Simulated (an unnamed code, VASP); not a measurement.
MgZr2O3 in VASP and in the unnamed code

Contents of INCAR:

```
SYSTEM = MgZr2O3
PREC = Accurate
ENCUT = 600
EDIFF = 1E-7
ISMEAR = 0
SIGMA = 0.15
LREAL = .False.
LASPH = .True.
NELM = 120
ALGO = Normal
ISIF = 3
LWAVE = .False.
LCHARG = .False.
GGA = PE
IBRION = 2
NSW = 36
EDIFFG = -0.08
GGA_COMPAT = .False.
NELMIN = 4
```

File KPOINTS:

```
regular mesh
0
Gamma
  3 3 3
  0 0 0
```

File POSCAR:

```
MgZr2O3
1.0
    4.2679833300      0.0000000000      0.0000000000
    0.0000000000      4.2679833300      0.0000000000
    0.0000000000      0.0000000000      4.6846186500
Mg Zr O
1 2 3
Direct
    0.0000000000      0.0000000000      0.0000000000
    0.0000000000      0.0000000000      0.5000000000
    0.5000000000      0.5000000000      0.5000000000
    0.0000000000      0.5000000000      0.5000000000
    0.5000000000      0.0000000000      0.5000000000
    0.5000000000      0.5000000000      0.0000000000
```

Input for the unnamed code:

```yaml
crystal:
  lattice:
    - [4.26798333, 0.0, 0.0]
    - [0.0, 4.26798333, 0.0]
    - [0.0, 0.0, 4.68461865]
  atoms:
    - { symbol: Mg, position: [0.0, 0.0, 0.0] }
    - { symbol: Zr, position: [0.0, 0.0, 0.5] }
    - { symbol: Zr, position: [0.5, 0.5, 0.5] }
    - { symbol: O, position: [0.0, 0.5, 0.5] }
    - { symbol: O, position: [0.5, 0.0, 0.5] }
    - { symbol: O, position: [0.5, 0.5, 0.0] }
basis:
  ecutwfc: 420
kpoints:
  mp_grid: { grid: [3, 3, 3] }
hamiltonian:
  xc: pbe
scf:
  occupations: { method: gaussian, width: 0.15 }
  lower_state_search: "off"
output:
  forces: true
  stress: true
  eigenvalues: true
relax:
  adjacent_minimum: "off"
  f_tol: 0.08
  max_steps: 16
  cell: { stress_tol: 0.8 }
```

Alike in both runs: task relaxation of cell and atoms; functional PBE; k mesh 3 × 3 × 3; occupations gaussian, width 0.15 eV; no spin polarisation.

|  | VASP | unnamed code |
| --- | --- | --- |
| version | VASP 6.6.1 | unnamed code |
| potentials or method | VASP PAW PBE potentials, release 64 (Mg, Zr_sv, O) | scalar-relativistic, plane waves, PAW |
| plane-wave cutoff (eV) | 600 | 420 |
| valence electrons in the cell | 44 | 52 |

```csv
,VASP,unnamed code,unnamed code less VASP
"gap on the k mesh at the Fermi level, each at its own relaxed structure (eV)",none,none,-
relaxed volume (Å³/atom),16.21,16.17,-0.039
relaxed length of the cell vector where the two differ most in proportion (Å),5.248,5.241,-0.0070
```

A gap of «none» marks a metal or a gap that the smearing closes. VASP's potentials hold 44 valence electrons a cell and the unnamed code's 52, so a difference there can come from the potentials and not from the codes.

The k mesh is coarse, so the values compare programs but aren't converged.

Cost of the runs:

|  | VASP | unnamed code |
| --- | --- | --- |
| wall time | not given | 13 s |
| run on | 1 core | 1 thread |
| processor | Intel Xeon 8259CL | Intel Xeon at 2.7 GHz |
| launch command | `mpirun -np 1 vasp_std > vasp.out` | `dft run input.yaml --threads 1 --pin off --max-ram 2560MiB --backend cpu --events-out ev --progress --plain --runs-dir out` |

Each run was timed once on a shared host, so it is rough. The unnamed code's time covers its whole relaxation, of 7 steps. The unnamed code was a development build. These times show the scale of the cost.
